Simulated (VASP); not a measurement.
# TiSe2 in VASP: settings compared, part 2 of 2

VASP 6.6.1. Earlier steps stand in the parts before.

**4. Single point, PBE**

INCAR

```
SYSTEM = TiSe2
  PREC = Accurate
  ENCUT = 400
  EDIFF = 1E-6
  ISMEAR = 0
  SIGMA = 0.001
  LREAL = .FALSE.
  LASPH = .TRUE.
  NELM = 120
  ALGO = Normal
  ISIF = 2
  LWAVE = .FALSE.
  LCHARG = .FALSE.
  LDIPOL = .TRUE.
  IDIPOL = 3
  DIPOL = 0.5 0.5 0.295
  GGA = PE
  NBANDS = 19
  GGA_COMPAT = .FALSE.
  NELMDL = -8
```

KPOINTS

```
regular mesh
0
G
  6 6 1
  0 0 0
```

POSCAR

```
TiSe2
1.0
    3.5564984822      0.0000000000      0.0000000000
   -1.7782492411      3.0800180341      0.0000000000
    0.0000000000      0.0000000000     30.4902849928
Ti Se
1 2
Direct
    0.0000000000      0.0000000000      0.2951759881
    0.3333333333      0.6666666667      0.3450125327
    0.6666666667      0.3333333333      0.2453394435
```

Potentials or basis: VASP PAW PBE potentials, release 64 (Ti_sv, Se).

On the command line:

```sh
cat potpaw_PBE.64/Ti_sv/POTCAR potpaw_PBE.64/Se/POTCAR > POTCAR
mpirun -np 1 vasp_std > vasp.out
```

OUTCAR:

```text
SYSTEM = TiSe2
   PREC = Accurate
   ENCUT = 400
   EDIFF = 1E-6
   ISMEAR = 0
   LREAL = .FALSE.
   LASPH = .TRUE.
   NELM = 120
   ISIF = 2
   GGA = PE
   NELMDL = -8

 ion  position               nearest neighbor table
   1  0.000  0.000  0.295-   2 2.55   3 2.55   2 2.55   3 2.55   3 2.55   2 2.55
   2  0.333  0.667  0.345-   1 2.55   1 2.55   1 2.55
   3  0.667  0.333  0.245-   1 2.55   1 2.55   1 2.55

  LATTYP: Found a hexagonal cell.
 ALAT       =     3.5564984822
 C/A-ratio  =     8.5731190792

  Lattice vectors:

 A1 = (   3.5564984822,   0.0000000000,   0.0000000000)
 A2 = (  -1.7782492411,   3.0800180341,   0.0000000000)
 A3 = (   0.0000000000,   0.0000000000,  30.4902849928)

Analysis of symmetry for initial positions (statically):
=====================================================================
 Subroutine PRICEL returns:
 Original cell was already a primitive cell.

 Routine SETGRP: Setting up the symmetry group for a
 hexagonal supercell.

 Subroutine GETGRP returns: Found 12 space group operations
 (whereof  6 operations were pure point group operations)
 out of a pool of 24 trial point group operations.

The static configuration has the point symmetry C_3v.
 The point group associated with its full space group is D_3d.

Analysis of symmetry for dynamics (positions and initial velocities):
=====================================================================
 Subroutine PRICEL returns:
 Original cell was already a primitive cell.

 Routine SETGRP: Setting up the symmetry group for a
 hexagonal supercell.

 Subroutine GETGRP returns: Found 12 space group operations
 (whereof  6 operations were pure point group operations)
 out of a pool of 24 trial point group operations.

The dynamic configuration has the point symmetry C_3v.
 The point group associated with its full space group is D_3d.

 Subroutine INISYM returns: Found 12 space group operations
 (whereof  6 operations are pure point group operations),
 and found     1 'primitive' translations

----------------------------------------------------------------------------------------

                                     Primitive cell

  volume of cell :     333.9930

  direct lattice vectors                    reciprocal lattice vectors
     3.556498482  0.000000000  0.000000000     0.281175433  0.162336712  0.000000000
    -1.778249241  3.080018034  0.000000000     0.000000000  0.324673424  0.000000000
     0.000000000  0.000000000 30.490284993     0.000000000  0.000000000  0.032797332

  length of vectors
     3.556498482  3.556498482 30.490284993     0.324673424  0.324673424  0.032797332

  position of ions in fractional coordinates (direct lattice)
     0.000000000  0.000000000  0.295175988
     0.333333333  0.666666667  0.345012533
     0.666666667  0.333333333  0.245339444

  ion indices of the primitive-cell ions
   primitive index   ion index
                 1           1
                 2           2
                 3           3

----------------------------------------------------------------------------------------

 KPOINTS: regular mesh
[... 25 lines left out ...]
  0.000000  0.000000  0.000000      1.000000
  0.166667  0.000000  0.000000      6.000000
  0.333333  0.000000  0.000000      6.000000
  0.500000  0.000000  0.000000      3.000000
  0.166667  0.166667  0.000000      6.000000
  0.333333  0.166667  0.000000     12.000000
  0.333333  0.333333  0.000000      2.000000
   k-points           NKPTS =      7   k-points in BZ     NKDIM =      7   number of bands    NBANDS=     19
   number of dos      NEDOS =    301   number of ions     NIONS =      3
   total plane-waves  NPLWV = 115200
   dimension x,y,z NGX =    24 NGY =   24 NGZ =  200
   dimension x,y,z NGXF=    48 NGYF=   48 NGZF=  400
   ions per type =               1   2
   NGX,Y,Z   is equivalent  to a cutoff of  11.22, 11.22, 10.90 a.u.
   NGXF,Y,Z  is equivalent  to a cutoff of  22.44, 22.44, 21.81 a.u.
 SYSTEM =  TiSe2
   PREC   = accura    normal or accurate (medium, high low for compatibility)
   ISTART =      0    job   : 0-new  1-cont  2-samecut
   ICHARG =      2    charge: 1-file 2-atom 10-const
   ISPIN  =      1    spin polarized calculation?
   LNONCOLLINEAR =      F non collinear calculations
   LSORBIT =      F    spin-orbit coupling
   LASPH  =      T    aspherical Exc in radial PAW
   ENCUT  =  400.0 eV  29.40 Ry    5.42 a.u.   5.80  5.80 49.72*2*pi/ulx,y,z
   NELM   =    120;   NELMIN=  2; NELMDL= -8     # of ELM steps
   EDIFF  = 0.1E-05   stopping-criterion for ELM
   LREAL  =      F    real-space projection
   EDIFFG = 0.1E-04   stopping-criterion for IOM
   NSW    =      0    number of steps for IOM
   IBRION =     -1    ionic relax: 0-MD 1-quasi-New 2-CG
   NFREE  =      0    steps in history (QN), initial steepest desc. (CG)
   ISIF   =      2    stress and relaxation
   ISYM   =      2    0-nonsym 1-usesym 2-fastsym
   POTIM  = 0.5000    time-step for ionic-motion
   TEBEG  =    0.0;   TEEND  =   0.0 temperature during run
   PSTRESS=    0.0 pullay stress
   NELECT =      24.0000    total number of electrons
   NUPDOWN=      -1.0000    fix difference up-down
   EMIN   =  10.00;   EMAX   =-10.00  energy-range for DOS
   EFERMI =   0.00;   METHOD = LEGACY
   ISMEAR =     0;   SIGMA  =   0.00  broadening in eV -4-tet -1-fermi 0-gaus
   EFERMI_NEDOS =   21; number of points for ismear=-14 and -15
   IALGO  =     38    algorithm
   IMIX   =      4    mixing-type and parameters
     AMIX     =   0.40;   BMIX     =  1.00
     AMIX_MAG =   1.60;   BMIX_MAG =  1.00
  volume/ion in A,a.u.               =     111.33       751.30
  Fermi-wavevector in a.u.,A,eV,Ry     =   0.680612  1.286170  6.302659  0.463232
  Thomas-Fermi vector in A             =   1.759153
   LORBIT       =      0    0 simple, 1 ext, 2 COOP (PROOUT), +10 PAW based schemes
   GGA     = PE    functional components
   LHFCALC =     F    Hartree Fock is set to
   AEXX    =    0.0000 exact exchange contribution
   IVDW    =     0    specifies the selected vdW correction
   LEPSILON=     F    determine dielectric tensor
   LRPA    =     F    only Hartree local field effects (RPA)
 non-spin polarized calculation
 Gauss-broadening in eV      SIGMA  =   0.00
  energy-cutoff  :      400.00
  volume of cell :      333.99
 maximum number of plane-waves:      6088
 NGX is ok and might be reduce to    24
   NGX = 11   NGY = 11   NGZ = 99

 dipolmoment           0.000000      0.000000     -0.000000 electrons x Angstroem

 number of electron      24.0000009 magnetization

 dipolmoment           0.000000      0.000000      0.000000 electrons x Angstroem

 Free energy of the ion-electron system (eV)
  ---------------------------------------------------
  ext. energy  EPLUGINS =         0.00000000
  ---------------------------------------------------
  free energy    TOTEN  =       -18.17498821 eV

  energy without entropy =      -18.17494536  energy(sigma->0) =      -18.17496678

 E-fermi :  -3.3756     XC(G=0):  -2.3278

 val. band max:       -3.3758566390   @ k =   0.5000   0.0000   0.0000
 cond. band min:      -3.2401602771   @ k =   0.3333   0.0000   0.0000
 fundamental gap:      0.1356963618
 Fermi energy:        -3.3755520688

 k-point     1 :       0.0000    0.0000    0.0000
  band No.  band energies     occupation
      1     -61.0509      2.00000
      2     -37.2833      2.00000
      3     -37.2680      2.00000
      4     -37.2680      2.00000
      5     -17.0241      2.00000
      6     -16.0511      2.00000
[... 131 lines left out ...]
      6     -15.4981      2.00000
[... 11 lines left out ...]
     18       3.5139      0.00000
     19       4.1851      0.00000

------------------------ aborting loop because EDIFF is reached ----------------------------------------

 vacuum level on the upper side and lower side of the slab       (xc-potential included)        -0.006        -0.006

  FORCE on cell =-STRESS in cart. coord.  units (eV):
  Direction    XX          YY          ZZ          XY          YZ          ZX
  --------------------------------------------------------------------------------------
  -------------------------------------------------------------------------------------
  Total       -0.0439258     -0.0439258      0.7985899      0.0000000      0.0000000      0.0000000
  in kB       -0.2107137     -0.2107137      3.8308667      0.0000000      0.0000000      0.0000000
  external PRESSURE =       1.1364798 kB  Pullay stress =       0.0000000 kB

 VOLUME and BASIS-vectors are now :
 -----------------------------------------------------------------------------
  energy-cutoff  :      400.00
  volume of cell :      333.99
      direct lattice vectors                 reciprocal lattice vectors
     3.556498482  0.000000000  0.000000000     0.281175433  0.162336712  0.000000000
    -1.778249241  3.080018034  0.000000000     0.000000000  0.324673424  0.000000000
     0.000000000  0.000000000 30.490284993     0.000000000  0.000000000  0.032797332

 POSITION                                       TOTAL-FORCE (eV/Angst)
 -----------------------------------------------------------------------------------
      0.00000      0.00000      9.00000         0.000000     -0.000000      0.000000
     -0.00000      2.05335     10.51953         0.000000      0.000000      0.293078
      1.77825      1.02667      7.48047        -0.000000     -0.000000     -0.293078
 -----------------------------------------------------------------------------------
    total drift:                                0.000000     -0.000000     -0.000027

  FREE ENERGIE OF THE ION-ELECTRON SYSTEM (eV)
  ---------------------------------------------------
  free  energy   TOTEN  =       -18.1749882085 eV

  energy  without entropy=      -18.1749453579  energy(sigma->0) =      -18.17496678

 vacuum level on the upper side and lower side of the slab         1.963         1.963
```

OSZICAR:

```text
N       E                     dE             d eps       ncg     rms          rms(c)
DAV:   1     0.153909365112E+03    0.15391E+03   -0.94514E+03   330   0.772E+02
DAV:   2     0.592290225823E+00   -0.15332E+03   -0.15094E+03   370   0.214E+02
DAV:   3    -0.205433342816E+02   -0.21136E+02   -0.21064E+02   464   0.741E+01
[... 19 lines left out ...]
DAV:  23    -0.181749767323E+02   -0.73749E-05   -0.54779E-07   243   0.422E-03    0.105E-03
DAV:  24    -0.181749824501E+02   -0.57178E-05   -0.14843E-07   215   0.173E-03    0.560E-04
DAV:  25    -0.181749854014E+02   -0.29513E-05   -0.87633E-08   227   0.125E-03    0.314E-04
DAV:  26    -0.181749877580E+02   -0.23566E-05   -0.66670E-08   218   0.917E-04    0.234E-04
DAV:  27    -0.181749882085E+02   -0.45050E-06   -0.47157E-09   190   0.339E-04
   1 F= -.18174988E+02 E0= -.18174967E+02  d E =-.428506E-04
```

It took 81 s on 1 thread of Intel Xeon 8481C, shared host; peak memory 0.33 GiB.

What came out:

```
Free energy            : -18.1750 eV
Largest force          : 0.293 eV/Å
Band gap on the k mesh : zero (bands 12 and 13 overlap by 0.38 eV)
```

Forces in eV/Å, atoms in the order of the input:
```
Ti   0.000  0.000  0.000
Se   0.000  0.000  0.293
Se   0.000  0.000 -0.293
```

Levels at points of the mesh, in eV from the Fermi level:
```csv
k point,band 8,band 9,band 10,band 11,band 12,band 13,band 14,band 15,band 16,band 17
"(0.00, 0.00, 0.00)",-2.32,-2.32,-1.33,0.38,0.38,0.41,0.41,0.86,3.50,3.50
"(0.50, 0.00, 0.00)",-4.03,-2.64,-2.38,-1.86,-1.17,0.00,1.28,1.64,3.38,3.57
```

**5. The runs side by side**

```tsv
level	spin	smearing	gap on the mesh (eV)	largest force (eV/Å)
PBE	collinear, zero start	fermi-dirac 0.02 eV	none	0.29
PBEsol	off	fermi-dirac 0.02 eV	none	0.02
PBE	off	gaussian 0.001 eV	none	0.29
```

Alike in all rows: task single point; potentials or basis VASP PAW PBE potentials, release 64 (Ti_sv, Se); cell as given; k mesh 6 × 6 × 1; cutoff (eV) 400.

Caveats: the PAW data sets were made with another functional, which shifts forces and pressure a little (at least some runs).

Total energies depend on the potentials used, so only differences within one code and one set of settings carry meaning.

The gap in the log of VASP goes by the Fermi energy; the results here count the filled bands.